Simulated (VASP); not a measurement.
# Mg16F33 (a cell with a defect) in VASP: single point with PBE

Aim: the single point of Mg16F33 (a cell with a defect) with PBE.

Program: VASP 6.6.1. These are calculated values, not measurements. Logs are shortened: lines on timing, memory, paths and dates and some standing lists are left out, and cuts for length are marked.

**1. The cell of the first run**

The cell holds a defect, 49 atoms: a = 9.077 Å, b = 9.077 Å, c = 9.077 Å, α = 94.08°, β = 117.67°, γ = 117.67°.

**2. Single point, PBE (with an interstitial atom, then relaxed in part)**

The input, INCAR:

```
ALGO = Normal
EDIFF = 1E-6
ENCUT = 520
GGA = PE
GGA_COMPAT = F
ISIF = 2
ISMEAR = 0
LASPH = T
LCHARG = F
LREAL = Auto
LWAVE = F
NBANDS = 162
NELECT = 264.0
NELM = 120
PREC = Accurate
SIGMA = 0.01
```

The input, KPOINTS:

```
Automatic mesh
0
Gamma
  2 2 2
  0.5 0.5 0.5
```

The input, POSCAR:

```
Mg16F33
1.0
    4.6975810625      4.6975810625      6.1859837714
    4.6975810625     -4.6975810625     -6.1859837714
   -4.6975810625      4.6975810625     -6.1859837714
Mg F
16 33
Direct
    0.5058343242      0.8788068316      0.8775644570
    0.5058385950      0.6276345649      0.6263957319
    0.4990114950      0.3755491368      0.3702527053
    0.4990184980      0.1281185494      0.1228321296
    0.0045689547      0.3776237491      0.8768417728
    0.0045664524      0.1270895968      0.6263021557
    0.0231918256      0.8856164843      0.3727960973
    0.0231634392      0.6497491027      0.1369005025
    0.4941289830     -0.0061417028      0.4996390849
    0.5142927290      0.7579711429      0.2554475243
    0.5070370993      0.5048045053      0.0015956927
    0.5142903789      0.2582071592      0.7556865426
    0.0064932046      0.5092719307      0.4965856664
   -0.0055402455      0.2548817900      0.2447380491
    0.0092476851     -0.0097085616      0.0183078828
   -0.0055535281      0.7490753689      0.7389317449
    0.6895900585      0.1026415887      0.0949118217
    0.7007251624      0.8497999298      0.8502951981
    0.6895703205      0.5940419986      0.5862825491
    0.6986211544      0.3495428317      0.3484392494
    0.2073201792      0.6067618509      0.1033777286
    0.2023845204      0.3532876705      0.8484574319
    0.2073234904      0.1032990625      0.5999391516
    0.2187998422      0.7949755622      0.4232672557
    0.5203409251      0.0402447848      0.7374648628
    0.5202982022      0.7822291275      0.4794439478
    0.5060194297      0.5328639473      0.2229246333
    0.5060344710      0.2824619744      0.9725308887
    0.0039549545      0.5279607164      0.7203278058
    0.0039549469      0.2829920590      0.4753530062
   -0.0417596371      0.0275832959      0.2170870659
   -0.0418757431      0.7404519248      0.9299400888
    0.3018464151      0.9016238185      0.8991607433
    0.3110840757      0.6487403215      0.6617079372
    0.3018497647      0.4020543529      0.3995889085
    0.3116899090      0.1746035836      0.1364490518
    0.8143099704      0.4056438555      0.9079582794
    0.8058391470      0.1538575297      0.6513438937
    0.8143116204      0.9057182932      0.4080223251
    0.8106741060      0.6558030020      0.1542369089
    0.5065700884      0.7281531174      0.0294230323
    0.5065656009      0.4765061438      0.7777795848
    0.5037387408      0.2246073534      0.5273750666
    0.5037726033      0.9757426452      0.2785119849
    0.0054163557      0.2239063273      0.0278764095
    0.0054161941      0.9769029264      0.7808733909
   -0.0138764437      0.7208583078      0.5204865673
   -0.0138270525      0.4650359582      0.2646471003
    0.1587267376     -0.0700705098      0.2280733905
```

Potentials or basis: VASP PAW PBE potentials, release 64 (Mg, F).

The run is started by

```
$ cat potpaw_PBE.64/Mg/POTCAR potpaw_PBE.64/F/POTCAR > POTCAR
$ mpirun -np 1 vasp_std > vasp.out
```

OUTCAR:

```text
EDIFF = 1E-6
   ENCUT = 520
   GGA = PE
   ISIF = 2
   ISMEAR = 0
   LASPH = T
   LREAL = Auto
   NELECT = 264.0
   NELM = 120
   PREC = Accurate

 ion  position               nearest neighbor table
   1  0.506  0.879  0.878-  25 2.01  17 2.01  41 2.01  18 2.02  34 2.02  33 2.05   4 3.10   2 3.11
                            14 3.61   9 3.63  10 3.65  11 3.66
   2  0.506  0.628  0.626-  26 2.01  19 2.01  42 2.01  18 2.02  34 2.02  35 2.05   3 3.10   1 3.11
                            16 3.61   9 3.63  12 3.65  11 3.66
   3  0.499  0.376  0.370-  19 1.97  36 1.98  27 2.02  20 2.03  35 2.04  43 2.05   4 3.06   2 3.10
                            15 3.60  16 3.63  11 3.65  10 3.65
   4  0.499  0.128  0.123-  17 1.97  36 1.98  28 2.02  20 2.03  33 2.04  44 2.05   3 3.06   1 3.10
                            15 3.60  14 3.63  11 3.65  12 3.65
   5  0.005  0.378  0.877-  37 1.99  45 2.02  22 2.03  38 2.04  29 2.04  21 2.06   6 3.10   8 3.18
                            12 3.60  14 3.62
   6  0.005  0.127  0.626-  39 1.99  46 2.02  22 2.03  38 2.04  30 2.04  23 2.06   5 3.10   7 3.18
                            10 3.60  16 3.62
   7  0.023  0.886  0.373-  23 2.03  40 2.03  31 2.05  47 2.09  49 2.13  39 2.15  24 2.17   8 2.92
                             6 3.18  15 3.38   9 3.45  13 3.63  12 3.65
   8  0.023  0.650  0.137-  21 2.03  40 2.03  32 2.05  48 2.09  49 2.12  37 2.15  24 2.17   7 2.92
                             5 3.18  15 3.38   9 3.45  13 3.63  10 3.65
   9  0.494  0.994  0.500-  24 2.00  43 2.05  44 2.05  26 2.05  25 2.05  38 2.07  49 2.62  12 3.10
[... 7 lines left out ...]
  13  0.006  0.509  0.497-  47 2.02  48 2.02  34 2.03  30 2.04  29 2.04  20 2.05  24 2.77  16 3.06
                            14 3.06   7 3.63   8 3.63
  14  0.994  0.255  0.245-  31 1.91  48 1.94  45 2.02  17 2.03  35 2.04  30 2.05  13 3.06  15 3.14
                             1 3.61   5 3.62   4 3.63
  15  0.009  0.990  0.018-  49 2.05  36 2.06  18 2.06  31 2.10  32 2.10  46 2.13  45 2.13  16 3.14
                            14 3.14   8 3.38   7 3.38   4 3.60   3 3.60
  16  0.994  0.749  0.739-  32 1.91  47 1.94  46 2.02  19 2.03  33 2.04  29 2.05  13 3.06  15 3.14
                             2 3.61   6 3.62   3 3.63
  17  0.690  0.103  0.095-   4 1.97   1 2.01  14 2.03
  18  0.701  0.850  0.850-   1 2.02   2 2.02  15 2.06
  19  0.690  0.594  0.586-   3 1.97   2 2.01  16 2.03
  20  0.699  0.350  0.348-   4 2.03   3 2.03  13 2.05
  21  0.207  0.607  0.103-   8 2.03  10 2.04   5 2.06
  22  0.202  0.353  0.848-  11 2.02   5 2.03   6 2.03
  23  0.207  0.103  0.600-   7 2.03  12 2.04   6 2.06
  24  0.219  0.795  0.423-   9 2.00   7 2.17   8 2.17  13 2.77
  25  0.520  0.040  0.737-  12 2.00   1 2.01   9 2.05
  26  0.520  0.782  0.479-  10 2.00   2 2.01   9 2.05
  27  0.506  0.533  0.223-  10 2.00  11 2.01   3 2.02
  28  0.506  0.282  0.973-  12 2.00  11 2.01   4 2.02
  29  0.004  0.528  0.720-  13 2.04   5 2.04  16 2.05
  30  0.004  0.283  0.475-  13 2.04   6 2.04  14 2.05
[... 16 lines left out ...]
  47  0.986  0.721  0.520-  16 1.94  13 2.02   7 2.09
  48  0.986  0.465  0.265-  14 1.94  13 2.02   8 2.09
  49  0.159  0.930  0.228-  15 2.05   8 2.12   7 2.13   9 2.62

  LATTYP: Found a body centered tetragonal cell.
 ALAT       =     9.3951621250
 C/A-ratio  =     1.3168444970

  Lattice vectors:

 A1 = (  -4.6975810625,   4.6975810625,   6.1859837714)
 A2 = (   4.6975810625,  -4.6975810625,   6.1859837714)
 A3 = (   4.6975810625,   4.6975810625,  -6.1859837714)

Analysis of symmetry for initial positions (statically):
=====================================================================
 Subroutine PRICEL returns:
 Original cell was already a primitive cell.

 Routine SETGRP: Setting up the symmetry group for a
 body centered tetragonal supercell.

 Subroutine GETGRP returns: Found  1 space group operations
 (whereof  1 operations were pure point group operations)
 out of a pool of 16 trial point group operations.

The static configuration has the point symmetry C_1 .

Analysis of symmetry for dynamics (positions and initial velocities):
=====================================================================
 Subroutine PRICEL returns:
 Original cell was already a primitive cell.

 Routine SETGRP: Setting up the symmetry group for a
 body centered tetragonal supercell.

 Subroutine GETGRP returns: Found  1 space group operations
 (whereof  1 operations were pure point group operations)
 out of a pool of 16 trial point group operations.

The dynamic configuration has the point symmetry C_1 .

 Subroutine INISYM returns: Found  1 space group operations
 (whereof  1 operations are pure point group operations),
 and found     1 'primitive' translations

[... 122 lines left out ...]
 Grid dimensions read from file:
 generate k-points for:    2    2    2

 Generating k-lattice:

  Cartesian coordinates                     Fractional coordinates (reciprocal lattice)
     0.053218879  0.053218879  0.000000000     0.500000000  0.000000000  0.000000000
     0.053218879  0.000000000 -0.040413944     0.000000000  0.500000000  0.000000000
     0.000000000  0.053218879 -0.040413944     0.000000000  0.000000000  0.500000000

  Length of vectors
     0.075262861  0.066824666  0.066824666

  Shift w.r.t. Gamma in fractional coordinates (k-lattice)
     0.500000000  0.500000000  0.500000000

 Subroutine IBZKPT returns following result:
 ===========================================

 Found      4 irreducible k-points:

 Following reciprocal coordinates:
            Coordinates               Weight
  0.250000  0.250000  0.250000      2.000000
 -0.250000  0.250000  0.250000      2.000000
  0.250000 -0.250000  0.250000      2.000000
 -0.250000 -0.250000  0.250000      2.000000
   k-points           NKPTS =      4   k-points in BZ     NKDIM =      4   number of bands    NBANDS=    162
   number of dos      NEDOS =    301   number of ions     NIONS =     49
   total plane-waves  NPLWV = 343000
   dimension x,y,z NGX =    70 NGY =   70 NGZ =   70
   dimension x,y,z NGXF=   140 NGYF=  140 NGZF=  140
   ions per type =              16  33
   NGX,Y,Z   is equivalent  to a cutoff of  12.82, 12.82, 12.82 a.u.
   NGXF,Y,Z  is equivalent  to a cutoff of  25.64, 25.64, 25.64 a.u.
 SYSTEM =  unknown system
   PREC   = accura    normal or accurate (medium, high low for compatibility)
   ISTART =      0    job   : 0-new  1-cont  2-samecut
   ICHARG =      2    charge: 1-file 2-atom 10-const
   ISPIN  =      1    spin polarized calculation?
   LNONCOLLINEAR =      F non collinear calculations
   LSORBIT =      F    spin-orbit coupling
   LASPH  =      T    aspherical Exc in radial PAW
   ENCUT  =  520.0 eV  38.22 Ry    6.18 a.u.  16.88 16.88 16.88*2*pi/ulx,y,z
   NELM   =    120;   NELMIN=  2; NELMDL= -5     # of ELM steps
   EDIFF  = 0.1E-05   stopping-criterion for ELM
   LREAL  =      T    real-space projection
   EDIFFG = 0.1E-04   stopping-criterion for IOM
   NSW    =      0    number of steps for IOM
   IBRION =     -1    ionic relax: 0-MD 1-quasi-New 2-CG
   NFREE  =      0    steps in history (QN), initial steepest desc. (CG)
   ISIF   =      2    stress and relaxation
   ISYM   =      2    0-nonsym 1-usesym 2-fastsym
   POTIM  = 0.5000    time-step for ionic-motion
   TEBEG  =    0.0;   TEEND  =   0.0 temperature during run
   PSTRESS=    0.0 pullay stress
   NELECT =     264.0000    total number of electrons
   NUPDOWN=      -1.0000    fix difference up-down
   EMIN   =  10.00;   EMAX   =-10.00  energy-range for DOS
   EFERMI =   0.00;   METHOD = LEGACY
   ISMEAR =     0;   SIGMA  =   0.01  broadening in eV -4-tet -1-fermi 0-gaus
   EFERMI_NEDOS =   21; number of points for ismear=-14 and -15
   IALGO  =     38    algorithm
   IMIX   =      4    mixing-type and parameters
     AMIX     =   0.40;   BMIX     =  1.00
     AMIX_MAG =   1.60;   BMIX_MAG =  1.00
  volume/ion in A,a.u.               =      11.14        75.20
  Fermi-wavevector in a.u.,A,eV,Ry     =   1.284903  2.428115 22.462890  1.650976
  Thomas-Fermi vector in A             =   2.417069
   LORBIT       =      0    0 simple, 1 ext, 2 COOP (PROOUT), +10 PAW based schemes
   GGA     = PE    functional components
   LHFCALC =     F    Hartree Fock is set to
   AEXX    =    0.0000 exact exchange contribution
   IVDW    =     0    specifies the selected vdW correction
   LEPSILON=     F    determine dielectric tensor
   LRPA    =     F    only Hartree local field effects (RPA)
 non-spin polarized calculation
 Gauss-broadening in eV      SIGMA  =   0.01
  energy-cutoff  :      520.00
  volume of cell :      546.03
 maximum number of plane-waves:     14719
 NGX is ok and might be reduce to    70

 number of electron     264.0000034 magnetization

 Free energy of the ion-electron system (eV)
  ---------------------------------------------------
  ext. energy  EPLUGINS =         0.00000000
  ---------------------------------------------------
  free energy    TOTEN  =      -252.66129274 eV

  energy without entropy =     -252.66129274  energy(sigma->0) =     -252.66129274

 E-fermi :  -0.2588     XC(G=0):  -9.6575

 val. band max:       -0.3376593482   @ k =  -0.2500   0.2500   0.2500
 cond. band min:       5.9474414086   @ k =  -0.2500   0.2500   0.2500
 fundamental gap:      6.2851007568
 Fermi energy:        -0.2588161588

 k-point     1 :       0.2500    0.2500    0.2500
  band No.  band energies     occupation
      1     -21.8603      2.00000
      2     -21.7842      2.00000
      3     -21.7702      2.00000
      4     -21.6826      2.00000
      5     -21.6008      2.00000
      6     -21.5543      2.00000
[... 577 lines left out ...]
    143      10.3548      0.00000
    144      10.4831      0.00000
 [bands above 144 left out]

------------------------ aborting loop because EDIFF is reached ----------------------------------------

  FORCE on cell =-STRESS in cart. coord.  units (eV):
  Direction    XX          YY          ZZ          XY          YZ          ZX
  --------------------------------------------------------------------------------------
  -------------------------------------------------------------------------------------
  Total        6.2632691      7.0660493      8.1401902     -0.3495197     -0.0060287      0.0022113
  in kB       18.3778339     20.7333707     23.8851405     -1.0255692     -0.0176896      0.0064885
  external PRESSURE =      20.9987817 kB  Pullay stress =       0.0000000 kB

 VOLUME and BASIS-vectors are now :
 -----------------------------------------------------------------------------
  energy-cutoff  :      520.00
  volume of cell :      546.03
      direct lattice vectors                 reciprocal lattice vectors
     4.697581063  4.697581063  6.185983771     0.106437759  0.106437759  0.000000000
     4.697581063 -4.697581063 -6.185983771     0.106437759  0.000000000 -0.080827887
    -4.697581063  4.697581063 -6.185983771     0.000000000  0.106437759 -0.080827887

 POSITION                                       TOTAL-FORCE (eV/Angst)
 -----------------------------------------------------------------------------------
      2.38203      2.37036     -7.73580         0.001850      0.002050     -0.000995
      2.38204      2.37040     -4.62830         0.001345      0.001564     -0.000491
      2.36903      2.31927     -1.52664         0.002033     -0.000192      0.002195
      2.36901      2.31935      1.53454         0.002760      0.000043     -0.002465
     -2.32365      2.36658     -7.73184         0.002800      0.000656     -0.000543
     -2.32364      2.36654     -4.63222         0.003193      0.001142      0.000106
[... 41 lines left out ...]
      5.57397      3.69128      1.58664         0.007483      0.007124     -0.003048
      4.04266     -2.55139     -6.18151        -0.011619     -0.003401      0.000174
 -----------------------------------------------------------------------------------
    total drift:                                0.003889      0.001927      0.005565

  FREE ENERGIE OF THE ION-ELECTRON SYSTEM (eV)
  ---------------------------------------------------
  free  energy   TOTEN  =      -252.6612927430 eV

  energy  without entropy=     -252.6612927430  energy(sigma->0) =     -252.66129274
```

Wall time 12 min (1 thread of Intel Xeon Platinum 8488C (Sapphire Rapids), shared host); peak memory 0.78 GiB.

What came out:

| Item | Value |
| --- | --- |
| Free energy | -252.6613 eV |
| Largest force | 0.030 eV/Å |

Forces on the atoms (eV/Å):
```
Mg   0.002  0.002 -0.001
Mg   0.001  0.002  0.000
Mg   0.002  0.000  0.002
Mg   0.003  0.000 -0.002
Mg   0.003  0.001 -0.001
Mg   0.003  0.001  0.000
Mg  -0.012 -0.007 -0.006
Mg  -0.012 -0.007  0.006
Mg   0.011  0.009  0.000
Mg  -0.002  0.001  0.002
Mg   0.000  0.001 -0.001
Mg  -0.002  0.002 -0.002
Mg  -0.002 -0.001  0.000
Mg  -0.009 -0.004 -0.004
Mg   0.003  0.000  0.000
Mg  -0.009 -0.003  0.004
F   -0.001 -0.003 -0.001
F   -0.002  0.007  0.003
F   -0.002 -0.003  0.001
F   -0.003 -0.002  0.000
F    0.004  0.001 -0.001
F   -0.003 -0.001 -0.001
F    0.001  0.002  0.002
F    0.015 -0.025  0.001
F   -0.002 -0.007 -0.001
F   -0.002 -0.006  0.002
F    0.000 -0.002 -0.001
F    0.001 -0.002  0.001
F    0.000  0.003  0.000
F    0.000  0.001 -0.001
F    0.008  0.008  0.001
F    0.006  0.008 -0.001
F    0.000  0.001  0.002
F    0.007 -0.001  0.000
F    0.001  0.000  0.000
F   -0.004  0.008  0.000
F    0.001  0.003  0.001
F    0.004  0.000 -0.001
F    0.001  0.003 -0.002
F    0.002  0.000 -0.001
F   -0.001 -0.002  0.000
F   -0.001  0.001 -0.002
F   -0.004 -0.001  0.002
F   -0.003  0.000 -0.001
F   -0.001  0.000 -0.001
F   -0.002  0.001  0.001
F    0.003  0.007  0.002
F    0.007  0.007 -0.003
F   -0.012 -0.003  0.000
```

Caveat: the cell carries a net charge on a neutralising background, which shifts energy and pressure; the cell differs from its parent crystal (with an interstitial atom, then relaxed in part); the cell is charged against a uniform background, so pressure and absolute levels hang on convention.
